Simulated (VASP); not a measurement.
# Ta7Ti (P4/mmm) in VASP: relaxation of cell and atoms with PBE

Aim: the relaxation of cell and atoms of Ta7Ti with PBE.

All numbers are computed with VASP 6.6.1; they aren't measurements. Logs are shortened: lines on timing, memory, paths and dates and some standing lists are left out, and cuts for length are marked.

**1. The cell of the first run**

The structure is tetragonal, space group P4/mmm (No. 123). The conventional cell has a = 6.677 Å, b = 6.677 Å, c = 3.259 Å, α = 90.00°, β = 90.00°, γ = 90.00°. Ti (site symmetry 4/mmm) has 12 Ta at 2.88 to 3.34 Å and 2 Ti at 3.26 Å within 3.8 Å. Within 3.8 Å of Ta (site symmetry m2m) lie 12 Ta at 2.86 to 3.35 Å and 2 Ti at 2.88 Å. Within 3.8 Å of Ta (site symmetry 4/mmm) lie 14 Ta at 2.86 to 3.34 Å. Within 3.8 Å of Ta (site symmetry mmm) lie 12 Ta at 2.87 to 3.34 Å and 2 Ti at 3.34 Å.

**2. Relaxation of cell and atoms, PBE**

The input, INCAR:

```
SYSTEM = Ta7Ti
  ALGO = Fast
  EDIFF = 1E-6
  EDIFFG = -0.01
  ENCUT = 600
  GGA = PE
  IBRION = 2
  ISIF = 3
  ISMEAR = 0
  LASPH = .TRUE.
  LCHARG = .FALSE.
  LREAL = .FALSE.
  LWAVE = .FALSE.
  NELM = 100
  NSW = 100
  PREC = Accurate
  SIGMA = 0.1
```

The input, KPOINTS:

```
k-points
0
G
  6 6 10
  0 0 0
```

The input, POSCAR:

```
Ta7Ti
1.0
    6.6773057101      0.0000000000      0.0000000000
    0.0000000000      6.6773057101      0.0000000000
    0.0000000000      0.0000000000      3.2585431802
Ti Ta
1 7
Direct
    0.0000000000      0.0000000000      0.0000000000
    0.7489818423      0.2510181577      0.5000000000
    0.5000000000      0.5000000000      0.0000000000
    0.2510181577      0.2510181577      0.5000000000
    0.0000000000      0.5000000000      0.0000000000
    0.5000000000      0.0000000000      0.0000000000
    0.2510181577      0.7489818423      0.5000000000
    0.7489818423      0.7489818423      0.5000000000
```

Potentials or basis: VASP PAW PBE potentials, release 64 (Ti_sv, Ta_pv).

The run is started by

```sh
$ cat potpaw_PBE.64/Ti_sv/POTCAR potpaw_PBE.64/Ta_pv/POTCAR > POTCAR
$ mpirun -np 1 vasp_std > vasp.out
```

OUTCAR:

```text
SYSTEM = Ta7Ti
   EDIFF = 1E-6
   EDIFFG = -0.01
   ENCUT = 600
   GGA = PE
   IBRION = 2
   ISIF = 3
   ISMEAR = 0
   LASPH = .TRUE.
   LREAL = .FALSE.
   NELM = 100
   NSW = 100
   PREC = Accurate

 ion  position               nearest neighbor table
   1  0.000  0.000  0.000-   2 2.88   4 2.88   7 2.88   8 2.88   2 2.88   4 2.88   7 2.88   8 2.88

   2  0.749  0.251  0.500-   3 2.86   3 2.86   6 2.87   5 2.87   5 2.87   6 2.87   1 2.88   1 2.88
                             4 3.33   8 3.33   4 3.35   8 3.35
   3  0.500  0.500  0.000-   2 2.86   4 2.86   7 2.86   8 2.86   2 2.86   4 2.86   7 2.86   8 2.86
                             5 3.34   6 3.34   6 3.34   5 3.34
   4  0.251  0.251  0.500-   3 2.86   3 2.86   6 2.87   5 2.87   5 2.87   6 2.87   1 2.88   1 2.88
                             2 3.33   7 3.33   7 3.35   2 3.35
   5  0.000  0.500  0.000-   2 2.87   4 2.87   7 2.87   8 2.87   2 2.87   4 2.87   7 2.87   8 2.87
                             3 3.34   3 3.34
   6  0.500  0.000  0.000-   2 2.87   4 2.87   7 2.87   8 2.87   2 2.87   4 2.87   7 2.87   8 2.87
                             3 3.34   3 3.34
   7  0.251  0.749  0.500-   3 2.86   3 2.86   6 2.87   5 2.87   5 2.87   6 2.87   1 2.88   1 2.88
                             4 3.33   8 3.33   4 3.35   8 3.35
   8  0.749  0.749  0.500-   3 2.86   3 2.86   6 2.87   5 2.87   5 2.87   6 2.87   1 2.88   1 2.88
                             2 3.33   7 3.33   7 3.35   2 3.35

  LATTYP: Found a simple tetragonal cell.
 ALAT       =     6.6773057101
 C/A-ratio  =     0.4880026948

  Lattice vectors:

 A1 = (   6.6773057101,   0.0000000000,   0.0000000000)
 A2 = (   0.0000000000,   6.6773057101,   0.0000000000)
 A3 = (   0.0000000000,   0.0000000000,   3.2585431802)

Analysis of symmetry for initial positions (statically):
=====================================================================
 Subroutine PRICEL returns:
 Original cell was already a primitive cell.

 Routine SETGRP: Setting up the symmetry group for a
 simple tetragonal supercell.

 Subroutine GETGRP returns: Found 16 space group operations
 (whereof 16 operations were pure point group operations)
 out of a pool of 16 trial point group operations.

The static configuration has the point symmetry D_4h.

Analysis of symmetry for dynamics (positions and initial velocities):
=====================================================================
 Subroutine PRICEL returns:
 Original cell was already a primitive cell.

 Routine SETGRP: Setting up the symmetry group for a
 simple tetragonal supercell.

 Subroutine GETGRP returns: Found 16 space group operations
 (whereof 16 operations were pure point group operations)
 out of a pool of 16 trial point group operations.
[... 120 lines left out ...]
   ISYM   =      2    0-nonsym 1-usesym 2-fastsym
   POTIM  = 0.5000    time-step for ionic-motion
   TEBEG  =    0.0;   TEEND  =   0.0 temperature during run
   PSTRESS=    0.0 pullay stress
   NELECT =      89.0000    total number of electrons
   NUPDOWN=      -1.0000    fix difference up-down
   EMIN   =  10.00;   EMAX   =-10.00  energy-range for DOS
   EFERMI =   0.00;   METHOD = LEGACY
   ISMEAR =     0;   SIGMA  =   0.10  broadening in eV -4-tet -1-fermi 0-gaus
   EFERMI_NEDOS =   21; number of points for ismear=-14 and -15
   IALGO  =     68    algorithm
   IMIX   =      4    mixing-type and parameters
     AMIX     =   0.40;   BMIX     =  1.00
     AMIX_MAG =   1.60;   BMIX_MAG =  1.00
  volume/ion in A,a.u.               =      18.16       122.56
  Fermi-wavevector in a.u.,A,eV,Ry     =   1.390367  2.627413 26.301706  1.933121
  Thomas-Fermi vector in A             =   2.514309
   LORBIT       =      0    0 simple, 1 ext, 2 COOP (PROOUT), +10 PAW based schemes
   GGA     = PE    functional components
   LHFCALC =     F    Hartree Fock is set to
   AEXX    =    0.0000 exact exchange contribution
   IVDW    =     0    specifies the selected vdW correction
   LEPSILON=     F    determine dielectric tensor
   LRPA    =     F    only Hartree local field effects (RPA)
 conjugate gradient relaxation of ions
 non-spin polarized calculation
 RMM-DIIS sequential band-by-band and
 Gauss-broadening in eV      SIGMA  =   0.10
  energy-cutoff  :      600.00
  volume of cell :      145.29
 maximum number of plane-waves:      4896
 NGX is ok and might be reduce to    54

--------------------------------------- Ionic step        1  -------------------------------------------

 number of electron      88.9999995 magnetization

 Free energy of the ion-electron system (eV)
  ---------------------------------------------------
  ext. energy  EPLUGINS =         0.00000000
  ---------------------------------------------------
  free energy    TOTEN  =       -90.32235468 eV

  energy without entropy =      -90.25640813  energy(sigma->0) =      -90.28938140

------------------------ aborting loop because EDIFF is reached ----------------------------------------

  FORCE on cell =-STRESS in cart. coord.  units (eV):
  Direction    XX          YY          ZZ          XY          YZ          ZX
  --------------------------------------------------------------------------------------
  -------------------------------------------------------------------------------------
  Total       -0.6518425     -0.6518425      1.3763748      0.0000000     -0.0000000      0.0000000
  in kB       -7.1883179     -7.1883179     15.1782353      0.0000000     -0.0000000      0.0000000
  external PRESSURE =       0.2671999 kB  Pullay stress =       0.0000000 kB
[... 239 lines left out ...]
--------------------------------------- Ionic step        7  -------------------------------------------

 number of electron      89.0000007 magnetization

 Free energy of the ion-electron system (eV)
  ---------------------------------------------------
  ext. energy  EPLUGINS =         0.00000000
  ---------------------------------------------------
  free energy    TOTEN  =       -90.34316644 eV

  energy without entropy =      -90.27778520  energy(sigma->0) =      -90.31047582

 E-fermi :   5.6972     XC(G=0): -12.4256

 val. band max:        5.6937287407   @ k =   0.3333   0.0000   0.2000
 cond. band min:       5.7022331807   @ k =   0.3333   0.3333   0.5000
 fundamental gap:      0.0085044400
 Fermi energy:         5.6972467044

 k-point     1 :       0.0000    0.0000    0.0000
  band No.  band energies     occupation
      1     -50.5892      2.00000
      2     -28.5204      2.00000
      3     -28.5204      2.00000
      4     -28.2061      2.00000
      5     -28.2061      2.00000
      6     -28.2006      2.00000
[... 1333 lines left out ...]
     52       8.3542      0.00000
     53       8.3718      0.00000

 [... further k-points ...]
[... 5 lines left out ...]
  --------------------------------------------------------------------------------------
  -------------------------------------------------------------------------------------
  Total       -0.0130598     -0.0130598      0.0510886      0.0000000     -0.0000000      0.0000000
  in kB       -0.1441208     -0.1441208      0.5637846      0.0000000     -0.0000000      0.0000000
  external PRESSURE =       0.0918477 kB  Pullay stress =       0.0000000 kB
[... 23 lines left out ...]
  FREE ENERGIE OF THE ION-ELECTRON SYSTEM (eV)
  ---------------------------------------------------
  free  energy   TOTEN  =       -90.3431664447 eV

  energy  without entropy=      -90.2777852048  energy(sigma->0) =      -90.31047582

 reached required accuracy - stopping structural energy minimisation
```

CONTCAR:

```text
Ta7Ti
   1.00000000000000
     6.6127117778641304    0.0000000000000000    0.0000000000000000
     0.0000000000000000    6.6127117778641304   -0.0000000000000000
     0.0000000000000000   -0.0000000000000000    3.3201820979001200
  Ti              Ta
     1     7
Direct
     0.0000000000000000    0.0000000000000000    0.0000000000000000
     0.7495613071831004    0.2504386928168996    0.5000000000000000
     0.5000000000000000    0.5000000000000000    0.0000000000000000
     0.2504386928168996    0.2504386928168996    0.5000000000000000
     0.0000000000000000    0.5000000000000000    0.0000000000000000
     0.5000000000000000    0.0000000000000000    0.0000000000000000
     0.2504386928168996    0.7495613071831004    0.5000000000000000
     0.7495613071831004    0.7495613071831004    0.5000000000000000

  0.00000000E+00  0.00000000E+00  0.00000000E+00
  0.00000000E+00  0.00000000E+00  0.00000000E+00
  0.00000000E+00  0.00000000E+00  0.00000000E+00
  0.00000000E+00  0.00000000E+00  0.00000000E+00
  0.00000000E+00  0.00000000E+00  0.00000000E+00
  0.00000000E+00  0.00000000E+00  0.00000000E+00
  0.00000000E+00  0.00000000E+00  0.00000000E+00
  0.00000000E+00  0.00000000E+00  0.00000000E+00
```

Wall time 54 min (1 thread of Oxide Virtual Turin-like, shared host); peak memory 0.56 GiB.

Results:

| Property | Result |
| --- | --- |
| Free energy | -90.3432 eV |
| Relaxed volume | 18.15 Å³/atom |
| Relaxed cell | a = 6.613 Å, b = 6.613 Å, c = 3.320 Å, α = 90.00°, β = 90.00°, γ = 90.00° |
| Space group after relaxing (to 0.1 Å) | P4/mmm (No. 123) |
| Energy gained by relaxing | 2.6 meV/atom |
| Ionic steps | 7 |
| Pressure after relaxing | 0.0 GPa |
| Band gap on the k mesh | zero (an odd number of electrons rules out a gap without spin polarisation) |

Step by step:
```tsv
step	energy change (eV)	largest force (eV/Å)	pressure (GPa)	volume (Å³)
1	0.0000	0.0491	0.03	145.29
2	-0.0135	0.0235	-0.14	145.34
3	-0.0202	0.0023	-0.25	145.39
4	-0.0207	0.0037	-0.26	145.40
5	-0.0206	0.0021	-0.26	145.40
6	-0.0195	0.0132	0.73	144.62
7	-0.0208	0.0016	0.01	145.18
```

Final structure:
```yaml
crystal:
  lattice:
    - [6.61271, 0.00000, 0.00000]
    - [0.00000, 6.61271, 0.00000]
    - [0.00000, 0.00000, 3.32018]
  atoms:
    - { symbol: Ti, position: [0.00000, 0.00000, 0.00000] }
    - { symbol: Ta, position: [0.74956, 0.25044, 0.50000] }
    - { symbol: Ta, position: [0.50000, 0.50000, 0.00000] }
    - { symbol: Ta, position: [0.25044, 0.25044, 0.50000] }
    - { symbol: Ta, position: [0.00000, 0.50000, 0.00000] }
    - { symbol: Ta, position: [0.50000, 0.00000, 0.00000] }
    - { symbol: Ta, position: [0.25044, 0.74956, 0.50000] }
    - { symbol: Ta, position: [0.74956, 0.74956, 0.50000] }
```

Caveat: spin-orbit coupling is left out, which moves the levels of the heavy elements.
